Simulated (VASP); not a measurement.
SrBeCl: single point with LDA

SrBeCl:

```xyz
6
Lattice="4.0875 0.0000 0.0000 0.0000 4.0875 0.0000 0.0000 0.0000 6.9314" Properties=species:S:1:pos:R:3 pbc="T T T"
Sr    1.0219    1.0219    1.4140
Sr    3.0656    3.0656    5.5174
Cl    1.0219    1.0219    4.4901
Cl    3.0656    3.0656    2.4412
Be    3.0656    1.0219    0.0000
Be    1.0219    3.0656    0.0000
```

| Property | Result |
| --- | --- |
| Program | VASP 6.6.1 |
| Task | single point |
| Functional | LDA |
| Potentials or basis | VASP PAW LDA potentials, release 64 (Sr_sv, Cl, Be) |
| Cutoff | 600 eV |
| k mesh | 5 × 5 × 3 |
| Occupations | fermi-dirac, width 0.1 eV |
| Spin | no spin polarisation |
| Dipole correction | no |
| Further INCAR settings | ALGO = Normal; EDIFF = 1e-06; NBANDS = 28 |

```
Pressure               : 14.3 GPa
Largest force          : 5.718 eV/Å
Band gap on the k mesh : zero (bands 19 and 20 overlap by 0.92 eV)
```

Forces on the atoms (eV/Å):
```
Sr   0.000  0.000  5.718
Sr   0.000  0.000 -5.718
Cl   0.000  0.000 -0.204
Cl   0.000  0.000  0.204
Be   0.000  0.000  0.000
Be   0.000  0.000  0.000
```

Stress tensor (GPa, compression positive):
```
10.51  0.00  0.00
 0.00 10.51  0.00
 0.00  0.00 21.87
```

Levels at points of the mesh, in eV from the Fermi level:
| k point | band 17 | band 18 | band 19 | band 20 | band 21 | band 22 |
| --- | --- | --- | --- | --- | --- | --- |
| (0.00, 0.00, 0.00) | -3.10 | -1.30 | -0.42 | -0.42 | -0.32 | 0.44 |

It took 68 s on 1 thread of Intel(R) Xeon(R) Processor (Emerald Rapids), with other jobs on the host, peak memory 0.23 GiB.

Caveat: the stress differs along the axes, from 11 to 22 GPa; forces of over 1 eV/Å act on the atoms, so gaps and moduli don't describe the material at rest.
